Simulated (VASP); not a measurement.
Here is a VASP 6.6.1 calculation.

File INCAR:

```
ALGO = Normal
EDIFF = 1E-7
ENCUT = 520
GGA = PE
ISIF = 2
ISMEAR = -1
LASPH = T
LCHARG = F
LREAL = F
LWAVE = F
NBANDS = 20
NELM = 80
PREC = Accurate
SIGMA = 0.02
```

KPOINTS

```
k-points
0
Gamma
  10 10 10
```

Contents of POSCAR:

```
WSe2
1.0
    1.7108428338      0.9532479933      6.5796479418
   -1.7108428338      0.9532479933      6.5796479418
    0.0000000000     -1.9064959865      6.5796479418
W Se
1 2
Direct
   -0.0015286637     -0.0015286637      0.0030175253
    0.4174917810      0.4174917810      0.4149146045
    0.2507035493      0.2507035493      0.2487345369
```

Potentials or basis: VASP PAW PBE potentials, release 64 (W_sv, Se).

Launch:

```bash
$ cat potpaw_PBE.64/W_sv/POTCAR potpaw_PBE.64/Se/POTCAR > POTCAR
$ mpirun -np 1 vasp_std > vasp.out
```

(1) Estimate the largest force.

(2) Predict the pressure.

(3) Predict the band gap on the k mesh.

## Answers

(1) 0.296 eV/Å.

(2) 0.8 GPa.

(3) 1.02 eV (least direct gap 1.54 eV).

Caveat: the cell differs from its parent crystal (uniaxial x strain +3.6%); the stress differs along the axes, from -3 to 4 GPa; spin-orbit coupling is left out, which moves the levels of the heavy elements.

Cost: the PBE single point behind this (3 atoms in its input) took 23 min on one MPI rank of Intel Xeon Platinum 8488C (Sapphire Rapids). The host was shared with other jobs.
